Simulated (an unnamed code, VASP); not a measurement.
**SiO2: VASP beside the unnamed code**

```
CELL_PARAMETERS angstrom
4.20560 0.00000 0.00000
0.00000 4.20560 0.00000
0.00000 0.00000 23.37979
ATOMIC_POSITIONS crystal
Si 0.00000 0.00000 0.30896
Si 0.50000 0.50000 0.34799
Si 0.00000 0.00000 0.41758
Si 0.50000 0.50000 0.46853
Si 0.00000 0.00000 0.53147
Si 0.50000 0.50000 0.58242
Si 0.00000 0.00000 0.65201
Si 0.50000 0.50000 0.69104
O 0.72624 0.72624 0.29320
O 0.27376 0.27376 0.29320
O 0.79621 0.20379 0.35810
O 0.20379 0.79621 0.35810
O 0.69627 0.69627 0.41241
O 0.30373 0.30373 0.41241
O 0.80523 0.19477 0.47242
O 0.19477 0.80523 0.47242
O 0.69477 0.69477 0.52758
O 0.30523 0.30523 0.52758
O 0.80373 0.19627 0.58759
O 0.19627 0.80373 0.58759
O 0.70379 0.70379 0.64190
O 0.29621 0.29621 0.64190
O 0.77376 0.22624 0.70680
O 0.22624 0.77376 0.70680
```

Alike in both runs: functional PBE; dispersion D3(BJ); k mesh 4 × 4 × 1; occupations gaussian, width 0.03 eV; no spin polarisation.

The unnamed code relaxed the structure, and its values are those at the end. VASP's run is a single point on that final structure, the one shown.

```csv
,VASP,unnamed code
version,VASP 6.6.1,unnamed code
potentials or method,"VASP PAW PBE potentials, release 64 (Si, O)","scalar-relativistic, plane waves, PAW"
plane-wave cutoff (eV),520,420
valence electrons in the cell,128,128
```

|  | VASP | unnamed code | unnamed code less VASP |
| --- | --- | --- | --- |
| gap on the k mesh at the Fermi level (eV) | 2.54 | 2.57 | +0.035 |
| least direct gap on the mesh (eV) | 2.54 | 2.57 | +0.035 |
| rms of the force components (eV/Å) | 0.016 | 0.008 | -0.0084 |

How long it took:

- unnamed code: 15 s of wall time on 1 NVIDIA H100 GPU, with 2 threads of an AMD EPYC 7R13 (Zen 3).

Each run was timed once on a host shared with other jobs, which can slow it. The unnamed code's time covers its whole relaxation, of 7 steps. The unnamed code was a development build. These times show the scale of the cost.
